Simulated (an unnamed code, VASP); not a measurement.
**Co: VASP beside the unnamed code**

```
Co
1.0
     2.48736    0.00000    0.00000
    -1.24368    2.15412    0.00000
     0.00000    0.00000    4.06329
Co
2
Direct
  0.33333 0.66667 0.74014
  0.66667 0.33333 0.25986
```

Alike in both runs: task single point; functional PBE; k mesh 12 × 12 × 7; occupations gaussian, width 0.028 eV; collinear spin.

|  | VASP | unnamed code |
| --- | --- | --- |
| version | VASP 6.6.1 | unnamed code |
| potentials or method | VASP PAW PBE potentials, release 64 (Co_sv) | unnamed-code PAW |
| plane-wave cutoff (eV) | 690 | 420 |
| valence electrons in the cell | 34 | 34 |

```csv
,VASP,unnamed code,unnamed code less VASP
gap on the k mesh at the Fermi level (eV),none,none,-
pressure (GPa),-0.9,0.8,+1.69
"traceless stress, the component that is largest in VASP (GPa)",-2.11,-2.12,-0.007
rms of the force components (eV/Å),0.279,0.280,+0.0016
net moment per atom (μB),1.64,1.64,+0.002
size of the moment on the site where the two differ most (μB),1.71,1.72,+0.008
```

Site moments also hang on the region over which each program counts them. Atom by atom the forces differ by 0.002 eV/Å (rms over components). A gap of «none» marks a metal or a gap that the smearing closes. The functional is the same, so the differences come from potentials, cutoffs and numerics.

Run times:

|  | VASP | unnamed code |
| --- | --- | --- |
| wall time | not given | 12 s |
| run on | 1 core | 2 threads |
| processor | AMD EPYC 7R13 (Zen 3) | Intel Xeon at 2.5 GHz (Skylake/Cascade Lake) |
| launch command | `mpirun -np 1 vasp_std > vasp.out` | `dft run input.yaml --threads 2 --pin off --max-ram 5632MiB --backend cpu --events-out ev --progress --plain --runs-dir out` |

Each time is that of a single run on a host shared with other jobs, which can slow it. A run may also have computed things that aren't shown. The unnamed code was a development build.
